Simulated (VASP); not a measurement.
Here is a VASP 6.6.1 calculation.

The input INCAR:

```
SYSTEM = ZnS
  ALGO = Normal
  EDIFF = 1E-7
  EDIFFG = -0.01
  ENCUT = 500
  GGA = PE
  GGA_COMPAT = .False.
  IBRION = 2
  ISIF = 3
  ISMEAR = 0
  LASPH = .True.
  LCHARG = .False.
  LREAL = .False.
  LWAVE = .False.
  NELM = 120
  NELMIN = 4
  NSW = 80
  PREC = Accurate
  PSTRESS = 100.0
  SIGMA = 0.01
```

KPOINTS

```
k-points
0
Gamma
  6 6 4
  0 0 0
```

Contents of POSCAR:

```
ZnS
1.0
    3.8110000000      0.0000000000      0.0000000000
   -1.9055000000      3.3004230000      0.0000000000
    0.0000000000      0.0000000000      6.2340000000
Zn S
2 2
Direct
    0.3333333333      0.6666666667      0.0000000000
    0.6666666667      0.3333333333      0.5000000000
    0.3333333333      0.6666666667      0.3850000000
    0.6666666667      0.3333333333      0.8850000000
```

Potentials or basis: VASP PAW PBE potentials, release 64 (Zn, S).

The run is started by

```console
$ cat potpaw_PBE.64/Zn/POTCAR potpaw_PBE.64/S/POTCAR > POTCAR
$ mpirun -np 1 vasp_std > vasp.out
```

**Question.** What does it give for the band gap on the k mesh?

**Answer.** 2.58 eV.

**Question.** Estimate the space group after relaxing (to 0.1 Å).

**Answer.** P6_3mc (No. 186).

**Question.** Estimate the relaxed cell.

**Answer.** a = 3.701 Å, b = 3.701 Å, c = 6.094 Å, α = 90.00°, β = 90.00°, γ = 120.00°.

**Question.** Predict the relaxed volume.

**Answer.** 18.07 Å³/atom.

Final structure:
```
Zn S
1.0
     3.70058    0.00000    0.00000
    -1.85029    3.20480    0.00000
     0.00000    0.00000    6.09403
Zn S
2 2
Direct
  0.33333 0.66667 0.00598
  0.66667 0.33333 0.50598
  0.33333 0.66667 0.37902
  0.66667 0.33333 0.87902
```

Caveat: the cell is relaxed towards a set pressure, so the run minimises the enthalpy, not the energy. A hybrid or GW would open this gap; PBE tends to underestimate it.

Cost: the PBE cell relaxation behind this (4 atoms in its input) took 7.3 min (wall time) on one MPI rank of Intel Xeon 8481C. The host was shared, so the time is rough.
